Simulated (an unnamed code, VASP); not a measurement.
**One calculation of TiO2, two programs**

```
CELL_PARAMETERS angstrom
2.71354 -2.71362 -0.02025
2.71354 2.71362 -0.02025
-2.67673 0.00000 4.93584
ATOMIC_POSITIONS crystal
Ti 0.12501 0.87499 0.25000
Ti 0.87499 0.12501 0.75000
O 0.31795 0.06798 0.63591
O 0.68205 0.93202 0.36409
O 0.93202 0.68205 0.86409
O 0.06798 0.31795 0.13591
```

Alike in both runs: task single point; functional PBE; k mesh 6 × 6 × 6; occupations gaussian, width 0.05 eV; no spin polarisation; Hubbard terms Ti d U = 4.0 eV.

|  | VASP | unnamed code |
| --- | --- | --- |
| version | VASP 6.6.1 | unnamed code |
| potentials or method | VASP PAW PBE potentials, release 64 (Ti_sv, O) | scalar-relativistic, plane waves, PAW |
| plane-wave cutoff (eV) | 520 | 520 |
| valence electrons in the cell | 48 | 48 |

VASP gave:

```
gap on the k mesh at the Fermi level (eV)                     : 2.76
least direct gap on the mesh (eV)                             : 2.98
pressure (GPa)                                                : 9.6
traceless stress, the component that is largest in VASP (GPa) : 14.89
rms of the force components (eV/Å)                            : 1.158
```

Question: Which values does the unnamed code return?

Answer: gap on the k mesh at the Fermi level (eV): 2.78; least direct gap on the mesh (eV): 2.98; pressure (GPa): 5.4; traceless stress, the component that is largest in VASP (GPa): 13.87; rms of the force components (eV/Å): 1.039.

The programs project onto different local orbitals, so the same U acts differently, and such runs can settle in different states. Atom by atom the forces differ by 0.118 eV/Å (rms over components).

Cost of the runs:

- unnamed code: 8.1 s of wall time on 4 threads of an Arm Neoverse N1, started by `dft run input.yaml --threads 4 --pin off --max-ram 8192MiB --backend cpu --events-out ev --progress --plain --runs-dir out`.

Each run was timed once on a host shared with other jobs, which can slow it. A run may also have computed things that aren't shown. The unnamed code was a development build.
